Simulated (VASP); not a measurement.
Here is a VASP 6.6.1 calculation.

Contents of INCAR:

```
SYSTEM = WS2
  ALGO = Normal
  EDIFF = 1E-7
  ENCUT = 520
  GGA = PS
  ISIF = 2
  ISMEAR = 0
  IVDW = 12
  LASPH = .True.
  LCHARG = .False.
  LREAL = .False.
  LWAVE = .False.
  NBANDS = 20
  NELM = 60
  PREC = Accurate
  SIGMA = 0.05
```

KPOINTS

```
k-points
0
Gamma
  12 12 2
  0 0 0
```

POSCAR

```
WS2
1.0
    3.1758675515      0.0000000000      0.0000000000
   -1.5879337758      2.7503819787      0.0000000000
    0.0000000000      0.0000000000     17.2191130284
W S
1 2
Direct
    0.3333333333      0.6666666667      0.0000000000
    0.6605841397      0.3333333333      0.9071447969
    0.6727491936      0.3333333333      0.0928552031
```

Potentials or basis: VASP PAW PBE potentials, release 64 (W_sv, S).

Launch:

```console
$ cat potpaw_PBE.64/W_sv/POTCAR potpaw_PBE.64/S/POTCAR > POTCAR
$ mpirun -np 1 vasp_std > vasp.out
```

Question: What does it give for the largest force?

Answer: 0.868 eV/Å.

Question: Predict the band gap on the k mesh.

Answer: 1.90 eV (least direct gap 1.91 eV).

Question: Predict the dispersion energy per atom.

Answer: -0.244 eV.

Forces on the atoms (eV/Å):
```
W    0.000  0.005  0.000
S    0.175 -0.003  0.850
S   -0.175 -0.003 -0.850
```

Caveat: the cell differs from its parent crystal (atoms displaced along a vibrational mode, the cell strained); there is no dipole correction, which matters where the two faces differ; the PAW data sets were made with another functional, which shifts forces and pressure a little; spin-orbit coupling is left out, which moves the levels of the heavy elements.

Run time: the PBEsol+D3(BJ) single point behind this (3 atoms in its input) took 2.1 min (wall time) on one MPI rank of Intel Xeon 6975P-C (Granite Rapids). The host was shared with other jobs.
